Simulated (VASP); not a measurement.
A run of VASP 6.6.1:

Contents of INCAR:

```
SYSTEM = Si2Mo
PREC     = Accurate       ! precision mode
ENCUT    = 600            ! plane-wave cutoff, eV
EDIFF    = 1E-7           ! SCF threshold, eV
ISMEAR   = 0              ! smearing method
SIGMA    = 0.05           ! smearing width, eV
LREAL    = .False.        ! projectors in reciprocal space
LASPH    = .True.         ! aspherical terms in the spheres
NELM     = 100            ! most SCF steps
ALGO     = Normal         ! electronic algorithm
ISIF     = 4              ! what is computed and relaxed
LWAVE    = .False.        ! write WAVECAR
LCHARG   = .False.        ! write CHGCAR
GGA      = PE             ! functional
IVDW     = 13             ! dispersion correction
IBRION   = 2              ! ionic algorithm
NSW      = 60             ! ionic steps
EDIFFG   = -0.01          ! ionic threshold
```

File KPOINTS:

```
Automatic mesh
0
Gamma
  10 10 10
  0 0 0
```

File POSCAR:

```
Si2Mo
1.0
   -1.6032143183      1.6032143183      3.9261303471
    1.6032143183     -1.6032143183      3.9261303471
    1.6032143183      1.6032143183     -3.9261303471
Si Mo
2 1
Direct
    0.3349095674      0.3349095674      0.0000000000
    0.6650904326      0.6650904326      0.0000000000
    0.0000000000      0.0000000000      0.0000000000
```

Potentials or basis: VASP PAW PBE potentials, release 64 (Si, Mo_sv).

The run is started by

```bash
$ cat potpaw_PBE.64/Si/POTCAR potpaw_PBE.64/Mo_sv/POTCAR > POTCAR
$ mpirun -np 1 vasp_std > vasp.out
```

Hardware: 1 thread of Intel(R) Xeon(R) Platinum 8488C (Sapphire Rapids) (shared host).

**Question.** How long does it take, and how much memory?

**Answer.** It took 2.3 min on 1 thread of Intel(R) Xeon(R) Platinum 8488C (Sapphire Rapids), with other jobs on the host, peak memory 0.25 GiB. Counts: scf iterations 33, k points 102, ion steps 5.
